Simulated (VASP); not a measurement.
InAs, 2 atoms in the cell. It takes space group F-43m (No. 216, cubic). Conventional cell: a = 6.087 Å, b = 6.087 Å, c = 6.087 Å, α = 90.00°, β = 90.00°, γ = 90.00°. In (site symmetry -43m) has 4 As at 2.64 Å within 3.5 Å. Within 3.5 Å of As (site symmetry -43m) lie 4 In at 2.64 Å. 

| Property | Result |
| --- | --- |
| Program | VASP 6.6.1 |
| Task | single point |
| Functional | PBEsol |
| Potentials or basis | VASP PAW PBE potentials, release 64 (In_d, As) |
| Cutoff | 500 eV |
| k mesh | 12 × 12 × 12 |
| Occupations | gaussian, width 0.1 eV |
| Spin | no spin polarisation |
| Dipole correction | no |
| Further INCAR settings | ALGO = Normal; EDIFF = 1e-06; NBANDS = 16 |

Potentials or basis: VASP PAW PBE potentials, release 64 (In_d, As).

Launch:

```sh
$ cat potpaw_PBE.64/In_d/POTCAR potpaw_PBE.64/As/POTCAR > POTCAR
$ mpirun -np 1 vasp_std > vasp.out
```

Hardware: 1 thread of Intel(R) Xeon(R) Processor (Emerald Rapids), with other jobs on the host.

Q: How long does it take, and how much memory?

A: Wall time 31 s on 1 thread of Intel(R) Xeon(R) Processor (Emerald Rapids) (shared host), peak memory 0.21 GiB. Counts: scf iterations 12, k points 72.
